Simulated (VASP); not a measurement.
Crystal: B3As4.

```
B As
1.0
     4.83000    0.00000    0.00000
     0.00000    4.83000    0.00000
     0.00000    0.00000    4.83000
B As
3 4
Direct
  0.50000 0.00000 0.50000
  0.00000 0.50000 0.50000
  0.50000 0.50000 0.00000
  0.75000 0.75000 0.25000
  0.25000 0.25000 0.25000
  0.75000 0.25000 0.75000
  0.25000 0.75000 0.75000
```

* Program: VASP 6.6.1
* Task: relaxation of cell and atoms
* Functional: PBE
* Potentials or basis: VASP PAW PBE potentials, release 64 (B, As)
* Cutoff: 500 eV
* k mesh: 4 × 4 × 4
* Occupations: gaussian, width 0.2 eV
* Spin: no spin polarisation

At the start: pressure -2.8 GPa; volume 16.10 Å³/atom.

Where does the relaxation end?

Over 4 steps the energy falls by 4.4 meV/atom and the volume is 15.62 Å³/atom (-3.0 %); space group P-43m (No. 215, to 0.1 Å) before and after.

The path:
```csv
step,energy change (eV),largest force (eV/Å),pressure (GPa),volume (Å³)
1,0.0000,0.0016,-2.77,112.68
2,-0.0217,0.2382,1.37,108.21
3,-0.0275,0.1608,0.01,109.58
4,-0.0309,0.0787,0.01,109.31
```

Final structure:
```
CELL_PARAMETERS angstrom
4.78142 0.00000 0.00000
0.00000 4.78142 0.00000
0.00000 0.00000 4.78142
ATOMIC_POSITIONS crystal
B 0.50000 0.00000 0.50000
B 0.00000 0.50000 0.50000
B 0.50000 0.50000 0.00000
As 0.75087 0.75087 0.24913
As 0.24913 0.24913 0.24913
As 0.75087 0.24913 0.75087
As 0.24913 0.75087 0.75087
```

Caveat: an odd number of electrons without spin polarisation forces a metal; a magnetic or distorted state may lie lower.

Cost: the PBE cell relaxation behind this (7 atoms in its input) took 70 s of wall time on one MPI rank of Intel Xeon 8481C. Launch command: `mpirun -np 1 vasp_std > vasp.out`. The host was shared with other jobs.
